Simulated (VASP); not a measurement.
# Sb in VASP: further runs, part 2 of 2

VASP 6.6.1. Earlier steps stand in the parts before.

### Step 3. Electric field gradients, PBEsol (equal xy, yz and zx shear strains of +2 %)

Contents of INCAR:

```
ALGO = Normal ; EDIFF = 1E-8
ENCUT = 400 ; GGA = PS
GGA_COMPAT = False ; ISIF = 2
ISMEAR = -1 ; LASPH = True
LCHARG = False ; LEFG = True
LREAL = False ; LWAVE = False
NBANDS = 8 ; NELM = 120
PREC = Accurate ; SIGMA = 0.08
```

Contents of KPOINTS:

```
k-points
0
Gamma
  12 12 12
```

Contents of POSCAR:

```
Sb
1.0
    3.1600000000      0.0316000000      0.0316000000
    0.0316000000      3.1600000000      0.0316000000
    0.0316000000      0.0316000000      3.1600000000
Sb
1
Direct
    0.0000000000      0.0000000000      0.0000000000
```

Potentials or basis: VASP PAW PBE potentials, release 64 (Sb).

Command:

```
cat potpaw_PBE.64/Sb/POTCAR > POTCAR
mpirun -np 1 vasp_std > vasp.out
```

OUTCAR:

```text
EDIFF = 1E-8
   ENCUT = 400
   GGA = PS
   ISIF = 2
   ISMEAR = -1
   LASPH = True
   LREAL = False
   NELM = 120
   PREC = Accurate

 ion  position               nearest neighbor table
   1  0.000  0.000  0.000-

  LATTYP: Found a trigonal (rhomboedric) cell.
 ALAT       =     3.1603159842
 COS(alpha) =     0.0200959808

  Lattice vectors:

 A1 = (   3.1600000000,   0.0316000000,   0.0316000000)
 A2 = (   0.0316000000,   3.1600000000,   0.0316000000)
 A3 = (   0.0316000000,   0.0316000000,   3.1600000000)

Analysis of symmetry for initial positions (statically):
=====================================================================
 Subroutine PRICEL returns:
 Original cell was already a primitive cell.

 Routine SETGRP: Setting up the symmetry group for a
 trigonal (rhombohedral) supercell.

 Subroutine GETGRP returns: Found 12 space group operations
[... 444 lines left out ...]
  external PRESSURE =     -45.9278376 kB  Pullay stress =       0.0000000 kB

 VOLUME and BASIS-vectors are now :
 -----------------------------------------------------------------------------
  energy-cutoff  :      400.00
  volume of cell :       31.55
      direct lattice vectors                 reciprocal lattice vectors
     3.160000000  0.031600000  0.031600000     0.316518373 -0.003133845 -0.003133845
     0.031600000  3.160000000  0.031600000    -0.003133845  0.316518373 -0.003133845
     0.031600000  0.031600000  3.160000000    -0.003133845 -0.003133845  0.316518373

 POSITION                                       TOTAL-FORCE (eV/Angst)
 -----------------------------------------------------------------------------------
      0.00000      0.00000      0.00000        -0.000000     -0.000000      0.000000
 -----------------------------------------------------------------------------------
    total drift:                               -0.000000      0.000000      0.000000

  FREE ENERGIE OF THE ION-ELECTRON SYSTEM (eV)
  ---------------------------------------------------
  free  energy   TOTEN  =        -4.4822686817 eV

  energy  without entropy=       -4.4667207202  energy(sigma->0) =       -4.47449470

 Electric field gradients (V/A^2)
---------------------------------------------------------------------
 ion       V_xx      V_yy      V_zz      V_xy      V_xz      V_yz
---------------------------------------------------------------------
   1       0.000     0.000    -0.000     5.809     5.809     5.809
---------------------------------------------------------------------

 Electric field gradients after diagonalization (V/A^2)
 (convention: |V_zz| > |V_xx| > |V_yy|)
----------------------------------------------------------------------
 ion       V_xx      V_yy      V_zz     asymmetry (V_yy - V_xx)/ V_zz
----------------------------------------------------------------------
   1      -5.809    -5.809    11.619       0.000
----------------------------------------------------------------------

           NMR quadrupolar parameters

 Cq : quadrupolar parameter    Cq=e*Q*V_zz/h
 eta: asymmetry parameters     (V_yy - V_xx)/ V_zz
 Q  : nuclear electric quadrupole moment in mb (millibarn)
----------------------------------------------------------------------
 ion       Cq(MHz)       eta       Q (mb)
----------------------------------------------------------------------
   1       0.028       0.000       1.000
----------------------------------------------------------------------
```

OSZICAR:

```text
N       E                     dE             d eps       ncg     rms          rms(c)
DAV:   1     0.310962423897E+01    0.31096E+01   -0.13700E+03  3064   0.313E+02
DAV:   2    -0.439255764321E+01   -0.75022E+01   -0.72198E+01  4248   0.457E+01
DAV:   3    -0.448303830970E+01   -0.90481E-01   -0.90272E-01  3544   0.575E+00
DAV:   4    -0.448345166893E+01   -0.41336E-03   -0.41335E-03  4568   0.467E-01
DAV:   5    -0.448345313481E+01   -0.14659E-05   -0.14655E-05  3736   0.173E-02    0.167E+00
DAV:   6    -0.448275359866E+01    0.69954E-03   -0.75750E-04  3752   0.149E-01    0.980E-01
DAV:   7    -0.448226275862E+01    0.49084E-03   -0.16967E-03  3368   0.221E-01    0.624E-02
DAV:   8    -0.448226799021E+01   -0.52316E-05   -0.47983E-05  4008   0.452E-02    0.559E-03
DAV:   9    -0.448226884771E+01   -0.85750E-06   -0.82743E-07  4304   0.657E-03    0.208E-03
DAV:  10    -0.448226862862E+01    0.21909E-06   -0.26471E-07  3904   0.256E-03    0.367E-04
DAV:  11    -0.448226867205E+01   -0.43433E-07   -0.40904E-09  3944   0.407E-04    0.107E-04
DAV:  12    -0.448226868168E+01   -0.96319E-08   -0.15508E-09  2328   0.217E-04
   1 F= -.44822687E+01 E0= -.44744947E+01  d E =-.155480E-01
```

stdout:

```text
POSCAR found type information on POSCAR Sb
 POSCAR found :  1 types and       1 ions
 scaLAPACK will be used
 -----------------------------------------------------------------------------
|                                                                             |
|                                                                             |
|     You enforced a specific xc type in the INCAR file but a different       |
|     I HOPE YOU KNOW WHAT YOU ARE DOING!                                     |
|                                                                             |
 -----------------------------------------------------------------------------

 LDA part: xc-table for (Slater+PW92), standard interpolation
 POSCAR, INCAR and KPOINTS ok, starting setup
 FFT: planning ... GRIDC
 FFT: planning ... GRID_SOFT
 FFT: planning ... GRID
 WAVECAR not read
 entering main loop
ion   1
```

Wall time 12 s (1 thread of Intel Xeon 8481C, shared host); peak memory 0.16 GiB.

What came out:

```yaml
Free_energy: -4.4823 eV
Pressure: -4.6 GPa
Band_gap_on_the_k_mesh: zero (an odd number of electrons rules out a gap without spin polarisation)
Largest_electric_field_gradient_by_atom: Sb +11.6 V/Å²
```

Electric field gradients, principal values (V/Å²):
```csv
atom,least,middle,greatest (by size)
1 Sb,-5.809,-5.809,11.619
```

Caveat: the cell differs from its parent crystal (equal xy, yz and zx shear strains of +2 %); the cell stands under tension; without QUAD_EFG the Cq values of the log hold for a quadrupole moment of 1 mb, not for the nuclei; the PAW data sets were made with another functional, which shifts forces and pressure a little; spin-orbit coupling is left out, which moves the levels of the heavy elements; an odd number of electrons without spin polarisation forces a metal; a magnetic or distorted state may lie lower.

### Step 4. Electric field gradients, PBEsol (equal xx and yy strain of -2 %)

Contents of INCAR:

```
  PREC = Accurate
  ENCUT = 400
  EDIFF = 1E-8
  ISMEAR = -1
  SIGMA = 0.08
  LREAL = F
  LASPH = T
  NELM = 120
  ALGO = Normal
  ISIF = 2
  LWAVE = F
  LCHARG = F
  GGA = PS
  LEFG = T
  NBANDS = 8
  GGA_COMPAT = F
```

Contents of KPOINTS:

```
regular mesh
0
Gamma
  12 12 12
```

Contents of POSCAR:

```
Sb
1.0
    3.0968000000      0.0000000000      0.0000000000
    0.0000000000      3.0968000000      0.0000000000
    0.0000000000      0.0000000000      3.1600000000
Sb
1
Direct
    0.0000000000      0.0000000000      0.0000000000
```

Potentials or basis: VASP PAW PBE potentials, release 64 (Sb).

Command:

```
cat potpaw_PBE.64/Sb/POTCAR > POTCAR
mpirun -np 1 vasp_std > vasp.out
```

OUTCAR:

```text
PREC = Accurate
   ENCUT = 400
   EDIFF = 1E-8
   ISMEAR = -1
   LREAL = F
   LASPH = T
   NELM = 120
   ISIF = 2
   GGA = PS

 ion  position               nearest neighbor table
   1  0.000  0.000  0.000-

  LATTYP: Found a simple tetragonal cell.
 ALAT       =     3.0968000000
 C/A-ratio  =     1.0204081633

  Lattice vectors:

 A1 = (   3.0968000000,   0.0000000000,   0.0000000000)
 A2 = (   0.0000000000,   3.0968000000,   0.0000000000)
 A3 = (   0.0000000000,   0.0000000000,   3.1600000000)

[... 467 lines left out ...]
    total drift:                               -0.000000     -0.000000      0.000000

  FREE ENERGIE OF THE ION-ELECTRON SYSTEM (eV)
  ---------------------------------------------------
  free  energy   TOTEN  =        -4.5112883607 eV

  energy  without entropy=       -4.4970594786  energy(sigma->0) =       -4.50417392

 Electric field gradients (V/A^2)
---------------------------------------------------------------------
 ion       V_xx      V_yy      V_zz      V_xy      V_xz      V_yz
---------------------------------------------------------------------
   1       3.552     3.552    -7.103     0.000    -0.000     0.000
---------------------------------------------------------------------

 Electric field gradients after diagonalization (V/A^2)
 (convention: |V_zz| > |V_xx| > |V_yy|)
----------------------------------------------------------------------
 ion       V_xx      V_yy      V_zz     asymmetry (V_yy - V_xx)/ V_zz
----------------------------------------------------------------------
   1       3.552     3.552    -7.103       0.000
----------------------------------------------------------------------

           NMR quadrupolar parameters

 Cq : quadrupolar parameter    Cq=e*Q*V_zz/h
 eta: asymmetry parameters     (V_yy - V_xx)/ V_zz
 Q  : nuclear electric quadrupole moment in mb (millibarn)
----------------------------------------------------------------------
 ion       Cq(MHz)       eta       Q (mb)
----------------------------------------------------------------------
   1      -0.017       0.000       1.000
----------------------------------------------------------------------
```

OSZICAR:

```text
N       E                     dE             d eps       ncg     rms          rms(c)
DAV:   1     0.326035260923E+01    0.32604E+01   -0.13778E+03  3192   0.314E+02
DAV:   2    -0.441900828260E+01   -0.76794E+01   -0.73786E+01  4392   0.466E+01
DAV:   3    -0.451236566500E+01   -0.93357E-01   -0.92922E-01  3640   0.575E+00
DAV:   4    -0.451279592151E+01   -0.43026E-03   -0.43025E-03  4784   0.474E-01
DAV:   5    -0.451279782221E+01   -0.19007E-05   -0.19003E-05  3912   0.196E-02    0.181E+00
DAV:   6    -0.451193635930E+01    0.86146E-03   -0.45397E-04  4168   0.129E-01    0.107E+00
DAV:   7    -0.451128010857E+01    0.65625E-03   -0.11038E-03  3432   0.196E-01    0.598E-02
DAV:   8    -0.451128755876E+01   -0.74502E-05   -0.32009E-05  4384   0.380E-02    0.510E-03
DAV:   9    -0.451128843176E+01   -0.87299E-06   -0.72229E-07  4240   0.595E-03    0.162E-03
DAV:  10    -0.451128830306E+01    0.12869E-06   -0.17194E-07  4184   0.218E-03    0.287E-04
DAV:  11    -0.451128833601E+01   -0.32947E-07   -0.18108E-09  3832   0.284E-04    0.929E-05
DAV:  12    -0.451128835075E+01   -0.14745E-07   -0.91853E-10  2496   0.165E-04    0.929E-05
DAV:  13    -0.451128836068E+01   -0.99253E-08   -0.32393E-11  2128   0.398E-05
   1 F= -.45112884E+01 E0= -.45041739E+01  d E =-.142289E-01
```

It took 18 s on 1 thread of Intel Xeon 8481C, shared host; peak memory 0.15 GiB.

Results:

| Property | Result |
| --- | --- |
| Free energy | -4.5113 eV |
| Pressure | -2.8 GPa |
| Band gap on the k mesh | zero (an odd number of electrons rules out a gap without spin polarisation) |
| Largest electric field gradient by atom | Sb -7.1 V/Å² |

Electric field gradients, principal values (V/Å²):
```csv
atom,least,middle,greatest (by size)
1 Sb,3.552,3.552,-7.103
```

Caveat: the cell differs from its parent crystal (equal xx and yy strain of -2 %); without QUAD_EFG the Cq values of the log hold for a quadrupole moment of 1 mb, not for the nuclei; the PAW data sets were made with another functional, which shifts forces and pressure a little; spin-orbit coupling is left out, which moves the levels of the heavy elements; an odd number of electrons without spin polarisation forces a metal; a magnetic or distorted state may lie lower.

### Step 5. The runs side by side

| cell | gap on the mesh (eV) | pressure (GPa) |
| --- | --- | --- |
| a = 3.223, b = 3.223, c = 3.160 Å, 1 atom | none | -6.0 |
| a = 3.160 Å, angles 88.8°, 1 atom | none | -4.6 |
| a = 3.097, b = 3.097, c = 3.160 Å, 1 atom | none | -2.8 |

Alike in all rows: task electric field gradients; level PBEsol; potentials or basis VASP PAW PBE potentials, release 64 (Sb); no spin polarisation; k mesh 12 × 12 × 12; cutoff (eV) 400; smearing fermi-dirac 0.08 eV.

Caveats: the PAW data sets were made with another functional, which shifts forces and pressure a little; spin-orbit coupling is left out, which moves the levels of the heavy elements; an odd number of electrons without spin polarisation forces a metal; a magnetic or distorted state may lie lower; the cell stands under tension (at least some runs).

Absolute energies hang on the potentials; compare differences alone.
